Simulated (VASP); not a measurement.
**ZrN: relaxation of the atoms with PBE**

The system is ZrN, a slab with vacuum.

```
Zr N
1.0
     3.24914    0.00000    0.00000
     0.00000    3.24914    0.00000
     0.00000    0.00000   20.89246
Zr N
4 4
Direct
  0.00000 0.00000 0.33505
  0.50000 0.50000 0.44502
  0.00000 0.00000 0.55498
  0.50000 0.50000 0.66495
  0.50000 0.50000 0.33505
  0.00000 0.00000 0.44502
  0.50000 0.50000 0.55498
  0.00000 0.00000 0.66495
```

```yaml
Program: VASP 6.6.1
Task: relaxation of the atoms
Functional: PBE
Potentials_or_basis: VASP PAW PBE potentials, release 64 (Zr_sv, N)
Cutoff: 520 eV
k_mesh: 12 × 12 × 1
Occupations: methfessel-paxton, width 0.1 eV
Spin: no spin polarisation
Dipole_correction: yes
Further_INCAR_settings: ALGO = Normal; EDIFF = 1e-06; IBRION = 2; EDIFFG = -0.01; NSW = 80
```

| Item | Value |
| --- | --- |
| Energy gained by relaxing | 31.1 meV/atom |
| Ionic steps | 12 |
| Largest force after relaxing | 0.007 eV/Å |
| Band gap on the k mesh | zero (bands 34 and 35 overlap by 2.64 eV) |

Forces on the atoms (eV/Å):
```
Zr   0.000  0.000  0.004
Zr   0.000  0.000  0.007
Zr   0.000  0.000 -0.007
Zr   0.000  0.000 -0.004
N    0.000  0.000  0.002
N    0.000  0.000 -0.007
N    0.000  0.000  0.007
N    0.000  0.000 -0.002
```

Step by step:
| step | energy change (eV) | largest force (eV/Å) | pressure (GPa) |
| --- | --- | --- | --- |
| 1 | 0.0000 | 1.5431 | -3.50 |
| 2 | -0.2295 | 0.4062 | -2.72 |
| 3 | -0.2386 | 0.2267 | -2.46 |
| 4 | -0.2386 | 0.2188 | -2.49 |
| 5 | -0.2460 | 0.1003 | -2.50 |
| 6 | -0.2474 | 0.0510 | -2.50 |
| 7 | -0.2479 | 0.0402 | -2.43 |
| 8 | -0.2482 | 0.0378 | -2.36 |
| 9 | -0.2482 | 0.0370 | -2.33 |
| 10 | -0.2484 | 0.0240 | -2.31 |
| 11 | -0.2484 | 0.0180 | -2.31 |
| 12 | -0.2485 | 0.0070 | -2.29 |

Final structure:
```yaml
crystal:
  lattice:
    - [3.24914, 0.00000, 0.00000]
    - [0.00000, 3.24914, 0.00000]
    - [0.00000, 0.00000, 20.89246]
  atoms:
    - { symbol: Zr, position: [0.00000, 0.00000, 0.34018] }
    - { symbol: Zr, position: [0.50000, 0.50000, 0.44574] }
    - { symbol: Zr, position: [0.00000, 0.00000, 0.55426] }
    - { symbol: Zr, position: [0.50000, 0.50000, 0.65982] }
    - { symbol: N, position: [0.50000, 0.50000, 0.33271] }
    - { symbol: N, position: [0.00000, 0.00000, 0.44380] }
    - { symbol: N, position: [0.50000, 0.50000, 0.55620] }
    - { symbol: N, position: [0.00000, 0.00000, 0.66729] }
```

Levels at points of the mesh, in eV from the Fermi level:
```tsv
k point	band 32	band 33	band 34	band 35	band 36	band 37
(0.00, 0.00, 0.00)	-2.45	-2.37	-2.37	-1.46	-0.60	-0.01
(0.50, 0.00, 0.00)	-4.39	1.05	1.05	1.99	1.99	2.33
(0.50, 0.50, 0.00)	-2.98	-2.70	-2.70	-0.41	-0.41	1.91
```

Run time: 16 min on 1 thread of AMD EPYC 9R45 96-Core Processor (Zen 5) (shared host), peak memory 0.38 GiB.
